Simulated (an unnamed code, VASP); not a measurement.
# NaH: VASP beside the unnamed code

POSCAR

```
NaH
1.0
    0.0000000000      2.3975122917      2.3975122917
    2.3975122917      0.0000000000      2.3975122917
    2.3975122917      2.3975122917      0.0000000000
Na H
1 1
Direct
    0.0000000000      0.0000000000      0.0000000000
    0.5000000000      0.5000000000      0.5000000000
```

The input INCAR.step1:

```
ALGO = Normal ; EDIFF = 1E-5
ENCUT = 400 ; GGA = PE
GGA_COMPAT = False ; ISIF = 2
ISMEAR = 0 ; LASPH = True
LCHARG = False ; LREAL = False
LWAVE = True ; NBANDS = 11
NELM = 120 ; PREC = Accurate
SIGMA = 0.01
```

Contents of INCAR.step2:

```
AEXX = 0.1 ; ALGO = Normal
EDIFF = 1E-6 ; ENCUT = 400
GGA = PE ; GGA_COMPAT = False
ISIF = 2 ; ISMEAR = 0
ISTART = 1 ; LASPH = True
LCHARG = False ; LHFCALC = True
LREAL = False ; LWAVE = False
NBANDS = 11 ; NELM = 120
PREC = Accurate ; PRECFOCK = Normal
SIGMA = 0.01
```

KPOINTS

```
k-points
0
Gamma
  4 4 4
```

Input for the unnamed code:

```yaml
crystal:
  lattice:
    - [0.0, 2.3975122917, 2.3975122917]
    - [2.3975122917, 0.0, 2.3975122917]
    - [2.3975122917, 2.3975122917, 0.0]
  atoms:
    - { symbol: Na, position: [0.0, 0.0, 0.0] }
    - { symbol: H, position: [0.5, 0.5, 0.5] }
kpoints:
  mp_grid: { grid: [4, 4, 4] }
hamiltonian:
  xc: { exchange: pbe, correlation: pbe, exx: { coeff: 0.1 } }
scf:
  occupations: { method: fixed }
  n_extra_bands: 4
output:
  forces: true
  stress: true
  eigenvalues: true
```

Alike in both runs: task single point; functional PBE-based global hybrid with a share of 0.1 of exact exchange; k mesh 4 × 4 × 4; no spin polarisation.

```csv
,VASP,unnamed code
version,VASP 6.6.1,unnamed code
potentials or method,"VASP PAW PBE potentials, release 64 (Na_pv, H)",plane waves
plane-wave cutoff (eV),400,420
occupations,"gaussian, width 0.01 eV",fixed
valence electrons in the cell,8,10
```

The unnamed code gave:

```
gap on the k mesh at the Fermi level (eV) : 4.50
pressure (GPa)                            : 0.4
```

Problem. What did VASP give for the same quantities?

Solution. gap on the k mesh at the Fermi level (eV): 4.51; pressure (GPa): 0.0.

VASP's potentials were made for PBE, not for PBE-based global hybrid. VASP's potentials hold 8 valence electrons a cell and the unnamed code's 10, so a difference there can come from the potentials and not from the codes. The unnamed code's warnings: stress exchange threshold loose, stress scf threshold loose.

The k mesh is coarse, so the values compare programs but aren't converged.

Cost of the runs:

|  | VASP | unnamed code |
| --- | --- | --- |
| wall time | not given | 5.7 s |
| run on | 1 core | 4 threads |
| processor | Intel Xeon 8259CL | not recorded |
| launch command | `mpirun -np 1 vasp_std > vasp.out` | `dft run input.yaml --threads 4 --pin off --max-ram 3686MiB --backend cpu --events-out ev --progress --plain --runs-dir out` |

Each time is that of a single run on a shared host, so it is rough. A time includes anything else that the run computed. The unnamed code was a development build.
